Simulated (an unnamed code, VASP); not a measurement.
## One calculation of KF, two programs

```
K F
1.0
     0.00000    2.71054    3.01547
     2.66310    0.00000    3.01547
     2.66310    2.71054    0.00000
K F
1 1
Direct
  0.00000 0.00000 0.00000
  0.50000 0.50000 0.50000
```

Change from the starting cell: normal strain along x -0.0175, normal strain along z +0.1125.

Alike in both runs: task single point; functional PBE; k mesh 8 × 8 × 8; occupations gaussian, width 0.05 eV; no spin polarisation.

|  | VASP | unnamed code |
| --- | --- | --- |
| version | VASP 6.6.1 | unnamed code |
| potentials or method | VASP PAW PBE potentials, release 64 (K_sv, F) | scalar-relativistic, plane waves, PAW |
| plane-wave cutoff (eV) | 520 | 520 |
| valence electrons in the cell | 16 | 16 |

|  | VASP | unnamed code | unnamed code less VASP |
| --- | --- | --- | --- |
| gap on the k mesh at the Fermi level (eV) | 5.45 | 5.47 | +0.015 |
| least direct gap on the mesh (eV) | 5.45 | 5.47 | +0.015 |
| pressure (GPa) | -1.4 | -1.4 | +0.02 |
| traceless stress, the component that is largest in VASP (GPa) | -1.64 | -1.55 | +0.090 |

How long it took:

- unnamed code: 2.3 s of wall time on 1 thread of an Intel Xeon 6975P-C (Granite Rapids), started by `dft run input.yaml --threads 1 --pin off --max-ram 2048MiB --backend cpu --events-out ev --progress --plain --runs-dir out`.

Each time is that of a single run on a shared host, so it is rough. A time includes anything else that the run computed. The unnamed code was a development build.
